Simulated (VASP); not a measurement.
A run of VASP 6.6.1 is set up as follows.

The input POSCAR:

```
PtSO
1.0
    3.3419085959      0.0000000000      0.0000000000
   -1.6709542979      2.8941777412      0.0000000000
    0.0000000000      0.0000000000     29.5033824832
Pt O S
1 1 1
Direct
    0.3333333333      0.6666666667      0.3043150598
    0.6666666667      0.3333333333      0.3459200131
    0.6666666667      0.3333333333      0.2649142330
```

INCAR.step1

```
SYSTEM = PtSO
ALGO = Normal
DIPOL = 0.5 0.5 0.305
EDIFF = 1E-5
ENCUT = 520
GGA = PE
IDIPOL = 3
ISIF = 2
ISMEAR = 0
LASPH = .True.
LCHARG = .False.
LDIPOL = .True.
LREAL = .False.
LWAVE = .True.
NBANDS = 18
NELM = 80
PREC = Accurate
SIGMA = 0.01
```

The input INCAR.step2:

```
SYSTEM = PtSO
ALGO = Normal
DIPOL = 0.5 0.5 0.305
EDIFF = 1E-6
ENCUT = 520
GGA = PE
HFSCREEN = 0.2079
IDIPOL = 3
ISIF = 2
ISMEAR = 0
ISTART = 1
LASPH = .True.
LCHARG = .False.
LDIPOL = .True.
LHFCALC = .True.
LREAL = .False.
LWAVE = .False.
NBANDS = 18
NELM = 80
PREC = Accurate
PRECFOCK = Normal
SIGMA = 0.01
```

KPOINTS

```
k-points
0
Gamma
  6 6 1
  0 0 0
```

Potentials or basis: VASP PAW PBE potentials, release 64 (Pt, O, S).

Command:

```console
$ cat potpaw_PBE.64/Pt/POTCAR potpaw_PBE.64/O/POTCAR potpaw_PBE.64/S/POTCAR > POTCAR
$ cp INCAR.step1 INCAR
$ mpirun -np 1 vasp_std > vasp.out
$ cp INCAR.step2 INCAR
$ mpirun -np 1 vasp_std > vasp.out
```

**Question.** Estimate the largest force.

**Answer.** 0.414 eV/Å.

**Question.** Predict the band gap on the k mesh.

**Answer.** 1.38 eV (least direct gap 1.60 eV).

Forces on the atoms (eV/Å):
```
Pt   0.000  0.000  0.066
O    0.000  0.000 -0.414
S    0.000  0.000  0.348
```

Caveat: the PAW data sets were made with another functional, which shifts forces and pressure a little; spin-orbit coupling is left out, which moves the levels of the heavy elements.

Cost: the HSE06 single point behind this (3 atoms in its input) took 29 min on one MPI rank of Intel Xeon Platinum 8375C (Ice Lake). The host was shared with other jobs, which can slow a run.
